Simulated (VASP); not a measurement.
# La (Pm-3m) in VASP: settings compared, part 2 of 2

VASP 6.6.1. Earlier steps stand in the parts before.

### Step 3. Electric field gradients, r2SCAN

POSCAR

```
La
1.0
    3.3175402633      0.0000000000      0.0000000000
    0.0000000000      3.3175402633      0.0000000000
    0.0000000000      0.0000000000      3.3175402633
La
1
Direct
    0.0000000000      0.0000000000      0.0000000000
```

INCAR.step1

```
ALGO     = Normal         # electronic algorithm
EDIFF    = 1E-5           # SCF threshold, eV
ENCUT    = 440            # plane-wave cutoff, eV
GGA      = PE             # functional
GGA_COMPAT= False        
ISMEAR   = -1             # smearing method
LASPH    = True           # aspherical terms in the spheres
LCHARG   = False          # write CHGCAR
LMAXMIX  = 6              # l up to which the mixer works
LREAL    = False          # projectors in reciprocal space
LWAVE    = True           # write WAVECAR
NBANDS   = 12             # bands
NELM     = 200            # most SCF steps
PREC     = Accurate       # precision mode
SIGMA    = 0.05           # smearing width, eV
```

INCAR.step2

```
ALGO     = Normal         # electronic algorithm
EDIFF    = 1E-8           # SCF threshold, eV
ENCUT    = 440            # plane-wave cutoff, eV
GGA_COMPAT= False        
ISIF     = 2              # what is computed and relaxed
ISMEAR   = -1             # smearing method
ISTART   = 1            
LASPH    = True           # aspherical terms in the spheres
LCHARG   = False          # write CHGCAR
LEFG     = True         
LMAXMIX  = 6              # l up to which the mixer works
LMIXTAU  = True         
LREAL    = False          # projectors in reciprocal space
LWAVE    = False          # write WAVECAR
METAGGA  = R2SCAN         # meta-GGA
NBANDS   = 12             # bands
NELM     = 200            # most SCF steps
PREC     = Accurate       # precision mode
SIGMA    = 0.05           # smearing width, eV
```

KPOINTS

```
k-points
0
Gamma
  11 11 11
```

Potentials or basis: VASP PAW PBE potentials, release 64 (La).

The run is started by

```
$ cat potpaw_PBE.64/La/POTCAR > POTCAR
$ cp INCAR.step1 INCAR
$ mpirun -np 1 vasp_std > vasp.out
$ cp INCAR.step2 INCAR
$ mpirun -np 1 vasp_std > vasp.out
```

OUTCAR:

```text
EDIFF = 1E-8
   ENCUT = 440
   ISIF = 2
   ISMEAR = -1
   ISTART = 1
   LASPH = True
   LREAL = False
   METAGGA = R2SCAN
   NELM = 200
   PREC = Accurate

 ion  position               nearest neighbor table
   1  0.000  0.000  0.000-

  LATTYP: Found a simple cubic cell.
 ALAT       =     3.3175402633

  Lattice vectors:

 A1 = (   3.3175402633,   0.0000000000,   0.0000000000)
 A2 = (   0.0000000000,   3.3175402633,   0.0000000000)
 A3 = (   0.0000000000,   0.0000000000,   3.3175402633)

Analysis of symmetry for initial positions (statically):
=====================================================================
 Subroutine PRICEL returns:
 Original cell was already a primitive cell.

 Routine SETGRP: Setting up the symmetry group for a
 simple cubic supercell.

 Subroutine GETGRP returns: Found 48 space group operations
 (whereof 48 operations were pure point group operations)
 out of a pool of 48 trial point group operations.

The static configuration has the point symmetry O_h .

Analysis of symmetry for dynamics (positions and initial velocities):
=====================================================================
 Subroutine PRICEL returns:
 Original cell was already a primitive cell.

 Routine SETGRP: Setting up the symmetry group for a
 simple cubic supercell.

 Subroutine GETGRP returns: Found 48 space group operations
 (whereof 48 operations were pure point group operations)
 out of a pool of 48 trial point group operations.

The dynamic configuration has the point symmetry O_h .

 Subroutine INISYM returns: Found 48 space group operations
 (whereof 48 operations are pure point group operations),
 and found     1 'primitive' translations

----------------------------------------------------------------------------------------

                                     Primitive cell

  volume of cell :      36.5131

  direct lattice vectors                    reciprocal lattice vectors
     3.317540263  0.000000000  0.000000000     0.301428143  0.000000000  0.000000000
     0.000000000  3.317540263  0.000000000     0.000000000  0.301428143  0.000000000
     0.000000000  0.000000000  3.317540263     0.000000000  0.000000000  0.301428143

  length of vectors
     3.317540263  3.317540263  3.317540263     0.301428143  0.301428143  0.301428143

  position of ions in fractional coordinates (direct lattice)
     0.000000000  0.000000000  0.000000000

  ion indices of the primitive-cell ions
   primitive index   ion index
                 1           1

----------------------------------------------------------------------------------------

 KPOINTS: k-points

Automatic generation of k-mesh.
 Grid dimensions read from file:
 generate k-points for:   11   11   11

 Generating k-lattice:

  Cartesian coordinates                     Fractional coordinates (reciprocal lattice)
     0.027402558  0.000000000  0.000000000     0.090909091  0.000000000  0.000000000
[... 71 lines left out ...]
   NUPDOWN=      -1.0000    fix difference up-down
   EMIN   =  10.00;   EMAX   =-10.00  energy-range for DOS
   EFERMI =   0.00;   METHOD = LEGACY
   ISMEAR =    -1;   SIGMA  =   0.05  broadening in eV -4-tet -1-fermi 0-gaus
   EFERMI_NEDOS =   21; number of points for ismear=-14 and -15
   IALGO  =     38    algorithm
   IMIX   =      4    mixing-type and parameters
     AMIX     =   0.40;   BMIX     =  1.00
     AMIX_MAG =   1.60;   BMIX_MAG =  1.00
  volume/ion in A,a.u.               =      36.51       246.40
  Fermi-wavevector in a.u.,A,eV,Ry     =   1.097462  2.073903 16.387170  1.204423
  Thomas-Fermi vector in A             =   2.233822
   LORBIT       =      0    0 simple, 1 ext, 2 COOP (PROOUT), +10 PAW based schemes
   METAGGA = R2SCAN    functional components
   LHFCALC =     F    Hartree Fock is set to
   AEXX    =    0.0000 exact exchange contribution
   IVDW    =     0    specifies the selected vdW correction
   LEPSILON=     F    determine dielectric tensor
   LRPA    =     F    only Hartree local field effects (RPA)
 non-spin polarized calculation
  energy-cutoff  :      440.00
  volume of cell :       36.51
 maximum number of plane-waves:       784
 NGX is ok and might be reduce to    24
   NGX = 11   NGY = 11   NGZ = 11

 number of electron      11.0000002 magnetization

 Free energy of the ion-electron system (eV)
  ---------------------------------------------------
  ext. energy  EPLUGINS =         0.00000000
  ---------------------------------------------------
  free energy    TOTEN  =       -29.27994870 eV

  energy without entropy =      -29.26254384  energy(sigma->0) =      -29.27124627

 E-fermi :   8.0673     XC(G=0): -10.2269

 val. band max:        8.0314613935   @ k =   0.4545   0.0909   0.0000
 cond. band min:       8.0766815755   @ k =   0.1818   0.0909   0.0000
 fundamental gap:      0.0452201820
 Fermi energy:         8.0673239059

 k-point     1 :       0.0000    0.0000    0.0000
  band No.  band energies     occupation
      1     -26.3458      2.00000
      2      -8.5925      2.00000
      3      -8.5925      2.00000
      4      -8.5925      2.00000
      5       5.0538      2.00000
      6       6.9132      2.00000
      7       6.9132      2.00000
      8      10.2180      0.00000
      9      10.2180      0.00000
     10      10.2180      0.00000
     11      10.4160      0.00000
     12      10.4160      0.00000
[... 331 lines left out ...]
 k-point    24 :       0.2727    0.0909    0.0909
  band No.  band energies     occupation
      1     -26.1627      2.00000
      2      -9.7654      2.00000
      3      -8.6468      2.00000
      4      -8.6283      2.00000
      5       6.6816      2.00000
      6       7.7477      1.99666
      7       9.0509      0.00000
      8       9.8327      0.00000
      9       9.8672      0.00000
     10      10.2326      0.00000
     11      10.3313      0.00000
     12      10.5487      0.00000

 [... further k-points ...]

------------------------ aborting loop because EDIFF is reached ----------------------------------------

  FORCE on cell =-STRESS in cart. coord.  units (eV):
  Direction    XX          YY          ZZ          XY          YZ          ZX
  --------------------------------------------------------------------------------------
  -------------------------------------------------------------------------------------
  Total       -0.1430599     -0.1430599     -0.1430599     -0.0000000      0.0000000     -0.0000000
  in kB       -6.2774018     -6.2774018     -6.2774018     -0.0000000      0.0000000     -0.0000000
  external PRESSURE =      -6.2774018 kB  Pullay stress =       0.0000000 kB

 VOLUME and BASIS-vectors are now :
 -----------------------------------------------------------------------------
  energy-cutoff  :      440.00
  volume of cell :       36.51
      direct lattice vectors                 reciprocal lattice vectors
     3.317540263  0.000000000  0.000000000     0.301428143  0.000000000  0.000000000
     0.000000000  3.317540263  0.000000000     0.000000000  0.301428143  0.000000000
     0.000000000  0.000000000  3.317540263     0.000000000  0.000000000  0.301428143

 POSITION                                       TOTAL-FORCE (eV/Angst)
 -----------------------------------------------------------------------------------
      0.00000      0.00000      0.00000         0.000000      0.000000      0.000000
 -----------------------------------------------------------------------------------
    total drift:                                0.000000     -0.000000      0.000000

  FREE ENERGIE OF THE ION-ELECTRON SYSTEM (eV)
  ---------------------------------------------------
  free  energy   TOTEN  =       -29.2799487039 eV

  energy  without entropy=      -29.2625438403  energy(sigma->0) =      -29.27124627

 Electric field gradients (V/A^2)
---------------------------------------------------------------------
 ion       V_xx      V_yy      V_zz      V_xy      V_xz      V_yz
---------------------------------------------------------------------
   1      -0.000    -0.000    -0.000    -0.000    -0.000     0.000
---------------------------------------------------------------------

 Electric field gradients after diagonalization (V/A^2)
 (convention: |V_zz| > |V_xx| > |V_yy|)
----------------------------------------------------------------------
 ion       V_xx      V_yy      V_zz     asymmetry (V_yy - V_xx)/ V_zz
----------------------------------------------------------------------
   1      -0.000    -0.000    -0.000      -0.082
----------------------------------------------------------------------

           NMR quadrupolar parameters

 Cq : quadrupolar parameter    Cq=e*Q*V_zz/h
 eta: asymmetry parameters     (V_yy - V_xx)/ V_zz
 Q  : nuclear electric quadrupole moment in mb (millibarn)
----------------------------------------------------------------------
 ion       Cq(MHz)       eta       Q (mb)
----------------------------------------------------------------------
   1      -0.000      -0.082       1.000
----------------------------------------------------------------------
```

Wall time 1.8 min (1 thread of Intel Xeon 8481C, shared host); peak memory 0.16 GiB.

What came out:

- Free energy: -29.2799 eV
- Pressure: -0.6 GPa
- Band gap on the k mesh: zero (an odd number of electrons rules out a gap without spin polarisation)
- Largest electric field gradient by atom: under 0.05 V/Å² on every atom

Levels at points of the mesh, in eV from the Fermi level:
```csv
k point,band 4,band 5,band 6,band 7,band 8,band 9
"(0.00, 0.00, 0.00)",-16.66,-3.01,-1.15,-1.15,2.15,2.15
```

Caveat: the PAW data sets were made with another functional, which shifts forces and pressure a little; spin-orbit coupling is left out, which moves the levels of the heavy elements.

The gap in the log of VASP goes by the Fermi energy; the results here count the filled bands.